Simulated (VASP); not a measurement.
Set up this calculation in VASP 6.6.1, as the native input.

```yaml
Task: single point
Functional: PBE
Potentials_or_basis: VASP PAW PBE potentials, release 64 (Co, O)
Cutoff: 520 eV
k_mesh: 5 × 10 × 10
Occupations: fermi-dirac, width 0.05 eV
Spin: no spin polarisation
Hubbard_terms: Co d U = 3.3 eV
Dipole_correction: no
Further_INCAR_settings: ALGO = Normal; EDIFF = 1e-06; NBANDS = 23
```

The structure of CoO lies in POSCAR:

```
CoO
1.0
   -3.0160000000      3.0160000000      4.2144950800
    1.5080000000     -1.5080000000      2.1072475400
    1.5080000000      1.5080000000     -2.1072475400
Co O
2 2
Direct
    0.0000000000      0.0000000000      0.0000000000
    0.5000000000      0.0000000000      0.0000000000
    0.2500000000      0.5000000000      0.0000000000
    0.7500000000      0.5000000000      0.0000000000
```

These files were run (other wordings do the same):

INCAR

```
  PREC = Accurate
  ENCUT = 520
  EDIFF = 1E-6
  ISMEAR = -1
  SIGMA = 0.05
  LREAL = F
  LASPH = T
  NELM = 150
  ALGO = Normal
  ISIF = 2
  LWAVE = F
  LCHARG = T
  LMAXMIX = 4
  LDAU = T
  LDAUTYPE = 2
  LDAUL = 2 -1
  LDAUU = 3.3 0
  LDAUJ = 0 0
  LDAUPRINT = 1
  GGA = PE
  LELF = T
  LVHAR = T
  NBANDS = 23
```

KPOINTS

```
Automatic mesh
0
Gamma
  5 10 10
```

Potentials or basis: VASP PAW PBE potentials, release 64 (Co, O).

Run with:

```bash
$ cat potpaw_PBE.64/Co/POTCAR potpaw_PBE.64/O/POTCAR > POTCAR
$ mpirun -np 1 vasp_std > vasp.out
```

Results of the run:

The pressure is -18.4 GPa and the band gap on the k mesh is zero (bands 15 and 16 overlap by 1.13 eV).

Caveat: the cell stands under tension; the run has no spin polarisation; U without spin polarisation on a metal has little footing.

It took 3.5 min on 1 thread of Intel Xeon 8259CL, with other jobs on the host, peak memory 0.25 GiB.
